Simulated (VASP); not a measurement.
**MgI2: relaxation of cell and atoms with PBE**

Crystal: MgI2.

```
Mg I
1.0
     4.20763    0.00000    0.00000
    -2.10382    3.64392    0.00000
     0.00000    0.00000    7.87391
Mg I
1 2
Direct
  0.00000 0.00000 0.00000
  0.33333 0.66667 0.78755
  0.66667 0.33333 0.21245
```

```
Program                : VASP 6.6.1
Task                   : relaxation of cell and atoms
Functional             : PBE
Potentials or basis    : VASP PAW PBE potentials, release 64 (Mg, I)
Cutoff                 : 600 eV
k mesh                 : 6 × 6 × 4
Occupations            : gaussian, width 0.02 eV
Spin                   : no spin polarisation
Dipole correction      : no
Further INCAR settings : ALGO = Normal; EDIFF = 1e-06; IBRION = 2; EDIFFG = -0.005; NSW = 100; ISIF = 3
```

```json
{
  "Relaxed volume": "40.16 Å³/atom",
  "Relaxed cell": "a = 4.205 Å, b = 4.205 Å, c = 7.869 Å, α = 90.00°, β = 90.00°, γ = 120.00°",
  "Space group after relaxing (to 0.1 Å)": "P-3m1 (No. 164)",
  "Energy gained by relaxing": "0.0 meV/atom",
  "Ionic steps": "2",
  "Pressure after relaxing": "0.0 GPa",
  "Band gap on the k mesh": "3.61 eV (least direct gap 3.72 eV)"
}
```

Forces on the atoms (eV/Å):
```
Mg   0.000  0.000  0.000
I    0.000  0.000 -0.002
I    0.000  0.000  0.002
```

Final structure:
```cif
data_structure
_symmetry_space_group_name_H-M 'P 1'
_symmetry_Int_Tables_number 1
_cell_length_a 4.2047
_cell_length_b 4.2047
_cell_length_c 7.8693
_cell_angle_alpha 90.000
_cell_angle_beta 90.000
_cell_angle_gamma 120.000
_cell_volume 120.48
loop_
_atom_site_label
_atom_site_type_symbol
_atom_site_fract_x
_atom_site_fract_y
_atom_site_fract_z
_atom_site_occupancy
Mg1 Mg 0.00000 0.00000 0.00000 1
I1 I 0.33333 0.66667 0.78761 1
I2 I 0.66667 0.33333 0.21239 1
```

Levels at points of the mesh, in eV from the valence-band top:
| k point | band 5 | band 6 | band 7 | band 8 | band 9 | band 10 | band 11 | band 12 |
| --- | --- | --- | --- | --- | --- | --- | --- | --- |
| (0.00, 0.00, 0.00) | -0.29 | -0.29 | 0.00 | 0.00 | 3.72 | 4.90 | 6.70 | 6.70 |
| (0.50, 0.00, 0.00) | -1.37 | -1.14 | -0.64 | -0.39 | 3.66 | 5.45 | 5.79 | 7.28 |
| (0.00, 0.00, 0.50) | -0.27 | -0.27 | -0.02 | -0.02 | 4.36 | 4.89 | 6.65 | 6.65 |
| (0.50, 0.00, 0.50) | -1.17 | -1.12 | -0.63 | -0.44 | 3.61 | 5.44 | 5.75 | 6.32 |

It took 48 s on 1 thread of Intel(R) Xeon(R) Platinum 8275CL CPU @ 3.00GHz (Skylake/Cascade Lake), on a shared host, peak memory 0.3 GiB.

Caveat: spin-orbit coupling is left out, which moves the levels of the heavy elements; this functional lacks dispersion, which binds layers or chains, so the pressure and a relaxed spacing across them are unreliable. A hybrid or GW would open this gap; PBE tends to underestimate it.
